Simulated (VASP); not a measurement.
Set up this calculation in VASP 6.6.1, as the native input.

```yaml
Task: single point
Functional: PBE
Potentials_or_basis: VASP PAW PBE potentials, release 64 (Mg)
Cutoff: 520 eV
k_mesh: 14 × 14 × 8
Occupations: gaussian, width 0.1 eV
Spin: no spin polarisation
Dipole_correction: no
Further_INCAR_settings: ALGO = Fast; EDIFF = 1e-07; NBANDS = 9
```

The structure of Mg lies in POSCAR:

```
Mg
1.0
    2.7676138038     -1.5984605317     -0.0318096115
    2.7676138038      1.5984605317     -0.0318096115
   -1.8635484796      0.0000000000      5.2523970343
Mg
2
Direct
    0.7500001454      0.2499998546      0.7500000000
    0.2499998546      0.7500001454      0.2500000000
```

This cell differs from its parent crystal: atoms taken out, then relaxed in part.

These files were run (other wordings do the same):

INCAR

```
ALGO = Fast
EDIFF = 1E-7
ENCUT = 520
GGA = PE
ISIF = 2
ISMEAR = 0
LASPH = T
LCHARG = F
LREAL = F
LWAVE = F
NBANDS = 9
NELM = 100
PREC = Accurate
SIGMA = 0.1
```

KPOINTS

```
k-points
0
Gamma
  14 14 8
```

Potentials or basis: VASP PAW PBE potentials, release 64 (Mg).

Run with:

```console
$ cat potpaw_PBE.64/Mg/POTCAR > POTCAR
$ mpirun -np 1 vasp_std > vasp.out
```

It gave:

```json
{
 "Pressure": "-0.1 GPa",
 "Band gap on the k mesh": "zero (bands 2 and 3 overlap by 2.39 eV)"
}
```

Caveat: the cell differs from its parent crystal (atoms taken out, then relaxed in part).

Run time: 40 s on 1 thread of Intel(R) Xeon(R) 6975P-C (Granite Rapids), with other jobs on the host, peak memory 0.28 GiB.
